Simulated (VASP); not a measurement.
## ZnO: single point with PBE+D3(BJ)

The system is ZnO, a slab with vacuum.

```
Zn O
1.0
     3.27185    0.00000    0.00000
    -1.63593    2.83351    0.00000
     0.00000    0.00000   17.50000
Zn O
2 2
Cartesian
  0.0000 1.8890 4.5000
  0.0000 1.8890 8.2700
  1.6359 0.9445 4.5000
  1.6359 0.9445 8.2700
```

```
Program                : VASP 6.6.1
Task                   : single point
Functional             : PBE
Dispersion             : D3(BJ)
Potentials or basis    : VASP PAW PBE potentials, release 64 (Zn, O)
Cutoff                 : 520 eV
k mesh                 : 9 × 9 × 1
Occupations            : gaussian, width 0.05 eV
Spin                   : no spin polarisation
Dipole correction      : yes
Further INCAR settings : ALGO = Normal; EDIFF = 1e-06; NBANDS = 26; NELMDL = -8
```

* Largest force: 0.069 eV/Å
* Band gap on the k mesh: 1.26 eV, direct
* Dispersion energy per atom: -0.112 eV

Forces in eV/Å, atoms in the order of the input:
```
Zn   0.000  0.000  0.069
Zn   0.000  0.000 -0.069
O    0.000  0.000 -0.031
O    0.000  0.000  0.031
```

Levels at points of the mesh, in eV from the valence-band top:
| k point | band 16 | band 17 | band 18 | band 19 | band 20 | band 21 |
| --- | --- | --- | --- | --- | --- | --- |
| (0.00, 0.00, 0.00) | -0.01 | 0.00 | 0.00 | 1.26 | 2.26 | 4.50 |

It took 72 s on 1 thread of Intel(R) Xeon(R) Platinum 8259CL CPU @ 2.50GHz (Skylake/Cascade Lake), on a shared host, peak memory 0.28 GiB.
